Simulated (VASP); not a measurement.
# ZrO2 (Fm-3m) in VASP: single point with PBE

Aim: the single point of ZrO2 with PBE.

Everything below comes from runs of VASP 6.6.1. Logs are shortened: lines on timing, memory, paths and dates and some standing lists are left out, and cuts for length are marked.

## (1) The cell of the first run

It takes space group Fm-3m (No. 225, cubic). Conventional cell: a = 5.116 Å, b = 5.116 Å, c = 5.116 Å, α = 90.00°, β = 90.00°, γ = 90.00°. Zr (site symmetry m-3m) has 8 O at 2.22 Å within 2.9 Å. Within 2.9 Å of O (site symmetry -43m) lie 4 Zr at 2.22 Å and 6 O at 2.56 Å.

## (2) Single point, PBE

Contents of INCAR:

```
SYSTEM = ZrO2
ALGO = Normal
EDIFF = 1E-6
ENCUT = 600
GGA = PE
GGA_COMPAT = .FALSE.
ISIF = 2
ISMEAR = 0
LASPH = .TRUE.
LCHARG = .TRUE.
LELF = .TRUE.
LREAL = .FALSE.
LVHAR = .TRUE.
LWAVE = .FALSE.
NBANDS = 19
NELM = 120
PREC = Accurate
SIGMA = 0.02
```

Contents of KPOINTS:

```
k-points
0
G
  8 8 8
  0 0 0
```

Contents of POSCAR:

```
ZrO2
1.0
    0.0000000000      2.5578902972      2.5578902972
    2.5578902972      0.0000000000      2.5578902972
    2.5578902972      2.5578902972      0.0000000000
Zr O
1 2
Direct
    0.0000000000      0.0000000000      0.0000000000
    0.2500000000      0.2500000000      0.2500000000
    0.7500000000      0.7500000000      0.7500000000
```

Potentials or basis: VASP PAW PBE potentials, release 64 (Zr_sv, O).

Launch:

```bash
$ cat potpaw_PBE.64/Zr_sv/POTCAR potpaw_PBE.64/O/POTCAR > POTCAR
$ mpirun -np 1 vasp_std > vasp.out
```

OUTCAR:

```text
SYSTEM = ZrO2
   EDIFF = 1E-6
   ENCUT = 600
   GGA = PE
   ISIF = 2
   ISMEAR = 0
   LASPH = .TRUE.
   LREAL = .FALSE.
   NELM = 120
   PREC = Accurate

 ion  position               nearest neighbor table
   1  0.000  0.000  0.000-   3 2.22   3 2.22   3 2.22   2 2.22   3 2.22   2 2.22   2 2.22   2 2.22

   2  0.250  0.250  0.250-   1 2.22   1 2.22   1 2.22   1 2.22
   3  0.750  0.750  0.750-   1 2.22   1 2.22   1 2.22   1 2.22

  LATTYP: Found a face centered cubic cell.
 ALAT       =     5.1157805944

  Lattice vectors:

 A1 = (   0.0000000000,   2.5578902972,   2.5578902972)
 A2 = (   2.5578902972,   0.0000000000,   2.5578902972)
 A3 = (   2.5578902972,   2.5578902972,   0.0000000000)

Analysis of symmetry for initial positions (statically):
=====================================================================
 Subroutine PRICEL returns:
 Original cell was already a primitive cell.

 Routine SETGRP: Setting up the symmetry group for a
 face centered cubic supercell.

 Subroutine GETGRP returns: Found 48 space group operations
 (whereof 48 operations were pure point group operations)
 out of a pool of 48 trial point group operations.

The static configuration has the point symmetry O_h .

Analysis of symmetry for dynamics (positions and initial velocities):
=====================================================================
 Subroutine PRICEL returns:
 Original cell was already a primitive cell.

 Routine SETGRP: Setting up the symmetry group for a
 face centered cubic supercell.

 Subroutine GETGRP returns: Found 48 space group operations
 (whereof 48 operations were pure point group operations)
 out of a pool of 48 trial point group operations.

The dynamic configuration has the point symmetry O_h .

 Subroutine INISYM returns: Found 48 space group operations
 (whereof 48 operations are pure point group operations),
 and found     1 'primitive' translations

----------------------------------------------------------------------------------------

                                     Primitive cell

  volume of cell :      33.4715

  direct lattice vectors                    reciprocal lattice vectors
     0.000000000  2.557890297  2.557890297    -0.195473590  0.195473590  0.195473590
     2.557890297  0.000000000  2.557890297     0.195473590 -0.195473590  0.195473590
     2.557890297  2.557890297  0.000000000     0.195473590  0.195473590 -0.195473590

  length of vectors
     3.617403149  3.617403149  3.617403149     0.338570190  0.338570190  0.338570190

  position of ions in fractional coordinates (direct lattice)
     0.000000000  0.000000000  0.000000000
     0.250000000  0.250000000  0.250000000
     0.750000000  0.750000000  0.750000000

  ion indices of the primitive-cell ions
   primitive index   ion index
                 1           1
                 2           2
                 3           3

----------------------------------------------------------------------------------------

 KPOINTS: k-points

Automatic generation of k-mesh.
 Grid dimensions read from file:
 generate k-points for:    8    8    8

 Generating k-lattice:

  Cartesian coordinates                     Fractional coordinates (reciprocal lattice)
    -0.024434199  0.024434199  0.024434199     0.125000000  0.000000000  0.000000000
     0.024434199 -0.024434199  0.024434199     0.000000000  0.125000000  0.000000000
     0.024434199  0.024434199 -0.024434199     0.000000000  0.000000000  0.125000000

  Length of vectors
     0.042321274  0.042321274  0.042321274

  Shift w.r.t. Gamma in fractional coordinates (k-lattice)
     0.000000000  0.000000000  0.000000000

 Subroutine IBZKPT returns following result:
 ===========================================

 Found     29 irreducible k-points:

 Following reciprocal coordinates:
            Coordinates               Weight
  0.000000  0.000000  0.000000      1.000000
  0.125000  0.000000  0.000000      8.000000
  0.250000  0.000000  0.000000      8.000000
  0.375000  0.000000  0.000000      8.000000
  0.500000  0.000000  0.000000      4.000000
  0.125000  0.125000  0.000000      6.000000
[... 16 lines left out ...]
  0.500000  0.250000  0.125000     48.000000
 -0.375000  0.250000  0.125000     24.000000
 [... further k-points ...]
   k-points           NKPTS =     29   k-points in BZ     NKDIM =     29   number of bands    NBANDS=     19
   number of dos      NEDOS =    301   number of ions     NIONS =      3
   total plane-waves  NPLWV =  27000
   dimension x,y,z NGX =    30 NGY =   30 NGZ =   30
   dimension x,y,z NGXF=    60 NGYF=   60 NGZF=   60
   ions per type =               1   2
   NGX,Y,Z   is equivalent  to a cutoff of  13.79, 13.79, 13.79 a.u.
   NGXF,Y,Z  is equivalent  to a cutoff of  27.57, 27.57, 27.57 a.u.
 SYSTEM =  ZrO2
   PREC   = accura    normal or accurate (medium, high low for compatibility)
   ISTART =      0    job   : 0-new  1-cont  2-samecut
   ICHARG =      2    charge: 1-file 2-atom 10-const
   ISPIN  =      1    spin polarized calculation?
   LNONCOLLINEAR =      F non collinear calculations
   LSORBIT =      F    spin-orbit coupling
   LASPH  =      T    aspherical Exc in radial PAW
   ENCUT  =  600.0 eV  44.10 Ry    6.64 a.u.   7.22  7.22  7.22*2*pi/ulx,y,z
   NELM   =    120;   NELMIN=  2; NELMDL= -5     # of ELM steps
   EDIFF  = 0.1E-05   stopping-criterion for ELM
   LREAL  =      F    real-space projection
   EDIFFG = 0.1E-04   stopping-criterion for IOM
   NSW    =      0    number of steps for IOM
   IBRION =     -1    ionic relax: 0-MD 1-quasi-New 2-CG
   NFREE  =      0    steps in history (QN), initial steepest desc. (CG)
   ISIF   =      2    stress and relaxation
   ISYM   =      2    0-nonsym 1-usesym 2-fastsym
   POTIM  = 0.5000    time-step for ionic-motion
   TEBEG  =    0.0;   TEEND  =   0.0 temperature during run
   PSTRESS=    0.0 pullay stress
   NELECT =      24.0000    total number of electrons
   NUPDOWN=      -1.0000    fix difference up-down
   EMIN   =  10.00;   EMAX   =-10.00  energy-range for DOS
   EFERMI =   0.00;   METHOD = LEGACY
   ISMEAR =     0;   SIGMA  =   0.02  broadening in eV -4-tet -1-fermi 0-gaus
   EFERMI_NEDOS =   21; number of points for ismear=-14 and -15
   IALGO  =     38    algorithm
   IMIX   =      4    mixing-type and parameters
     AMIX     =   0.40;   BMIX     =  1.00
     AMIX_MAG =   1.60;   BMIX_MAG =  1.00
  volume/ion in A,a.u.               =      11.16        75.29
  Fermi-wavevector in a.u.,A,eV,Ry     =   1.465278  2.768974 29.212243  2.147039
  Thomas-Fermi vector in A             =   2.581154
   LORBIT       =      0    0 simple, 1 ext, 2 COOP (PROOUT), +10 PAW based schemes
   GGA     = PE    functional components
   LHFCALC =     F    Hartree Fock is set to
   AEXX    =    0.0000 exact exchange contribution
   IVDW    =     0    specifies the selected vdW correction
   LEPSILON=     F    determine dielectric tensor
   LRPA    =     F    only Hartree local field effects (RPA)
 non-spin polarized calculation
 Gauss-broadening in eV      SIGMA  =   0.02
  energy-cutoff  :      600.00
  volume of cell :       33.47
 maximum number of plane-waves:      1139
 NGX is ok and might be reduce to    30
   NGX = 15   NGY = 15   NGZ = 15

 number of electron      23.9999994 magnetization

 Free energy of the ion-electron system (eV)
  ---------------------------------------------------
  ext. energy  EPLUGINS =         0.00000000
  ---------------------------------------------------
  free energy    TOTEN  =       -28.57332157 eV

  energy without entropy =      -28.57332157  energy(sigma->0) =      -28.57332157

 E-fermi :   7.1444     XC(G=0): -11.7012

 val. band max:        7.0510995782   @ k =   0.5000   0.5000   0.0000
 cond. band min:      10.3630915365   @ k =   0.0000   0.0000   0.0000
 fundamental gap:      3.3119919584
 Fermi energy:         7.1444172043

 k-point     1 :       0.0000    0.0000    0.0000
  band No.  band energies     occupation
      1     -41.1085      2.00000
      2     -18.9268      2.00000
      3     -18.9268      2.00000
      4     -18.9268      2.00000
      5     -11.0722      2.00000
      6      -8.5711      2.00000
[... 11 lines left out ...]
     18      16.2357      0.00000
     19      21.3148      0.00000

 k-point     2 :       0.1250    0.0000    0.0000
  band No.  band energies     occupation
      1     -41.1023      2.00000
      2     -19.0300      2.00000
      3     -18.9365      2.00000
      4     -18.9365      2.00000
      5     -10.8649      2.00000
      6      -8.7214      2.00000
[... 11 lines left out ...]
     18      16.0159      0.00000
     19      20.9637      0.00000

 k-point     3 :       0.2500    0.0000    0.0000
  band No.  band energies     occupation
      1     -41.0871      2.00000
      2     -19.2636      2.00000
      3     -18.9597      2.00000
      4     -18.9597      2.00000
      5     -10.4141      2.00000
      6      -8.9963      2.00000
[... 11 lines left out ...]
     18      15.9975      0.00000
     19      20.2574      0.00000

 k-point     4 :       0.3750    0.0000    0.0000
  band No.  band energies     occupation
      1     -41.0718      2.00000
      2     -19.4790      2.00000
      3     -18.9827      2.00000
      4     -18.9827      2.00000
      5     -10.1434      2.00000
      6      -9.0397      2.00000
[... 11 lines left out ...]
     18      16.3594      0.00000
     19      20.3046      0.00000

 k-point     5 :       0.5000    0.0000    0.0000
  band No.  band energies     occupation
      1     -41.0655      2.00000
      2     -19.5637      2.00000
      3     -18.9922      2.00000
      4     -18.9922      2.00000
      5     -10.1242      2.00000
      6      -8.9496      2.00000
[... 11 lines left out ...]
     18      16.0431      0.00000
     19      20.8262      0.00000
[... 334 lines left out ...]
      2     -19.6148      2.00000
      3     -19.0896      2.00000
      4     -19.0896      2.00000
      5      -9.7447      2.00000
      6      -9.0415      2.00000
[... 11 lines left out ...]
     18      20.3296      0.00000
     19      20.5826      0.00000

 k-point    22 :       0.3750    0.2500    0.1250
  band No.  band energies     occupation
      1     -41.0757      2.00000
      2     -19.3366      2.00000
      3     -19.0625      2.00000
      4     -18.9901      2.00000
      5     -10.0035      2.00000
      6      -9.2388      2.00000
[... 11 lines left out ...]
     18      16.6793      0.00000
     19      21.0161      0.00000

 k-point    23 :       0.5000    0.2500    0.1250
  band No.  band energies     occupation
      1     -41.0634      2.00000
      2     -19.4386      2.00000
      3     -19.1474      2.00000
      4     -19.0164      2.00000
      5      -9.7457      2.00000
      6      -9.2767      2.00000
[... 11 lines left out ...]
     18      17.5128      0.00000
     19      21.1594      0.00000

 k-point    24 :      -0.3750    0.2500    0.1250
  band No.  band energies     occupation
      1     -41.0583      2.00000
      2     -19.4769      2.00000
      3     -19.1829      2.00000
      4     -19.0293      2.00000
      5      -9.7513      2.00000
      6      -9.1680      2.00000
[... 11 lines left out ...]
     18      17.6368      0.00000
     19      21.3986      0.00000

 [... further k-points ...]
[... 5 lines left out ...]
  --------------------------------------------------------------------------------------
  -------------------------------------------------------------------------------------
  Total        0.0170901      0.0170901      0.0170901      0.0000000      0.0000000      0.0000000
  in kB        0.8180511      0.8180511      0.8180511      0.0000000      0.0000000      0.0000000
  external PRESSURE =       0.8180511 kB  Pullay stress =       0.0000000 kB

 VOLUME and BASIS-vectors are now :
 -----------------------------------------------------------------------------
  energy-cutoff  :      600.00
  volume of cell :       33.47
      direct lattice vectors                 reciprocal lattice vectors
     0.000000000  2.557890297  2.557890297    -0.195473590  0.195473590  0.195473590
     2.557890297  0.000000000  2.557890297     0.195473590 -0.195473590  0.195473590
     2.557890297  2.557890297  0.000000000     0.195473590  0.195473590 -0.195473590

 POSITION                                       TOTAL-FORCE (eV/Angst)
 -----------------------------------------------------------------------------------
      0.00000      0.00000      0.00000         0.000000     -0.000000      0.000000
      1.27895      1.27895      1.27895        -0.000000     -0.000000     -0.000000
      3.83684      3.83684      3.83684        -0.000000      0.000000      0.000000
 -----------------------------------------------------------------------------------
    total drift:                                0.000000     -0.000000      0.000000

  FREE ENERGIE OF THE ION-ELECTRON SYSTEM (eV)
  ---------------------------------------------------
  free  energy   TOTEN  =       -28.5733215684 eV

  energy  without entropy=      -28.5733215684  energy(sigma->0) =      -28.57332157
```

Wall time 34 s (1 thread of AMD EPYC 7R43 (Zen 3), shared host); peak memory 0.14 GiB.

What came out:

```yaml
Free_energy: -28.5733 eV
Pressure: 0.1 GPa
Band_gap_on_the_k_mesh: 3.31 eV (least direct gap 3.74 eV)
```

Levels at points of the mesh, in eV from the valence-band top:
| k point | band 10 | band 11 | band 12 | band 13 | band 14 | band 15 |
| --- | --- | --- | --- | --- | --- | --- |
| (0.00, 0.00, 0.00) | -0.53 | -0.53 | -0.53 | 3.31 | 3.31 | 6.47 |
| (0.50, 0.00, 0.00) | -2.46 | -1.63 | -1.63 | 3.94 | 3.94 | 5.95 |
| (0.50, 0.50, 0.00) | -1.49 | -1.49 | 0.00 | 3.74 | 4.66 | 5.70 |

A k mesh can miss the band edges.
